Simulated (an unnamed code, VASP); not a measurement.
KBr in VASP and in the unnamed code

File INCAR:

```
  PREC = Accurate
  ENCUT = 520
  EDIFF = 1E-6
  ISMEAR = 0
  SIGMA = 0.05
  LREAL = F
  LASPH = T
  NELM = 80
  ALGO = Normal
  ISIF = 2
  LWAVE = F
  LCHARG = T
  GGA = PS
  LELF = T
  LVHAR = T
  NBANDS = 15
```

The input KPOINTS:

```
regular mesh
0
Gamma
  6 6 6
```

File POSCAR:

```
KBr
1.0
    4.0434990000      0.0000000000      0.0000000000
    0.0000000000      4.0434990000      0.0000000000
    0.0000000000      0.0000000000      4.0434990000
K Br
1 1
Direct
    0.0000000000      0.0000000000      0.0000000000
    0.5000000000      0.5000000000      0.5309138199
```

Input for the unnamed code:

```yaml
crystal:
  lattice:
    - [4.043499, 0.0, 0.0]
    - [0.0, 4.043499, 0.0]
    - [0.0, 0.0, 4.043499]
  atoms:
    - { symbol: K, position: [0.0, 0.0, 0.0] }
    - { symbol: Br, position: [0.5, 0.5, 0.5309138199] }
basis:
  ecutwfc: 420
kpoints:
  mp_grid: { grid: [6, 6, 6] }
hamiltonian:
  xc: pbesol
scf:
  occupations: { method: gaussian, width: 0.05 }
output:
  forces: true
  stress: true
  eigenvalues: true
```

Change from the starting cell: all Br atoms moved +0.125 Å, as atom 2 along Cartesian [0 0 1].

Alike in both runs: task single point; functional PBEsol; k mesh 6 × 6 × 6; occupations gaussian, width 0.05 eV; no spin polarisation.

|  | VASP | unnamed code |
| --- | --- | --- |
| version | VASP 6.6.1 | unnamed code |
| potentials or method | VASP PAW PBE potentials, release 64 (K_sv, Br) | scalar-relativistic, plane waves, PAW |
| plane-wave cutoff (eV) | 520 | 420 |
| valence electrons in the cell | 16 | 16 |

```tsv
	VASP	unnamed code	unnamed code less VASP
gap on the k mesh at the Fermi level (eV)	3.71	3.71	+0.003
least direct gap on the mesh (eV)	3.98	3.98	+0.003
pressure (GPa)	-1.2	-1.2	0.00
rms of the force components (eV/Å)	0.031	0.030	-0.0009
```

VASP's potentials were made for PBE, not for PBEsol. Atom by atom the forces differ by 0.001 eV/Å (rms over components).
